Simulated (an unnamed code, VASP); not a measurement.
## One calculation of BAs, two programs

The input POSCAR:

```
BAs
1.0
    0.0000000000      2.3885000000      2.3885000000
    2.3885000000      0.0000000000      2.3885000000
    2.3885000000      2.3885000000      0.0000000000
B As
1 1
Direct
    0.0000000000      0.0000000000      0.0000000000
    0.7500000000      0.7500000000      0.7500000000
```

The input INCAR.step1:

```
PREC = Accurate ; ENCUT = 420
EDIFF = 1E-5 ; ISMEAR = 0
SIGMA = 0.01 ; LREAL = False
LASPH = True ; NELM = 120
ALGO = Normal ; ISIF = 2
LWAVE = True ; LCHARG = False
GGA = PE ; NBANDS = 11
GGA_COMPAT = False
```

The input INCAR.step2:

```
PREC = Accurate ; ENCUT = 420
EDIFF = 1E-6 ; ISMEAR = 0
SIGMA = 0.01 ; LREAL = False
LASPH = True ; NELM = 120
ALGO = Normal ; ISIF = 2
LWAVE = False ; LCHARG = False
GGA = PE ; LHFCALC = True
HFSCREEN = 0.2079 ; PRECFOCK = Normal
ISTART = 1 ; NBANDS = 11
GGA_COMPAT = False
```

File KPOINTS:

```
regular mesh
0
Gamma
  4 4 4
```

Input for the unnamed code:

```yaml
crystal:
  lattice:
    bravais: fcc
    a: 4.777
  space_group: 216
  atoms:
    - { symbol: B, position: [0.0, 0.0, 0.0] }
    - { symbol: As, position: [0.25, 0.25, 0.75] }
  reduce_to_primitive: true
kpoints:
  mp_grid:
    grid: [4, 4, 4]
hamiltonian:
  xc: hse06
scf:
  occupations:
    method: fixed
output:
  eigenvalues: true
```

Alike in both runs: task single point; functional HSE06; k mesh 4 × 4 × 4; no spin polarisation.

```csv
,VASP,unnamed code
version,VASP 6.6.1,unnamed code
potentials or method,"VASP PAW PBE potentials, release 64 (B, As), cutoff 420 eV","plane waves, PAW"
occupations,"gaussian, width 0.01 eV",fixed
valence electrons in the cell,8,18
```

|  | VASP | unnamed code | unnamed code less VASP |
| --- | --- | --- | --- |
| gap on the k mesh at the Fermi level (eV) | 2.11 | 2.10 | -0.011 |

VASP's potentials hold 8 valence electrons a cell and the unnamed code's 18, so a difference there can come from the potentials and not from the codes.

The k mesh is coarse, so the values compare programs but aren't converged.
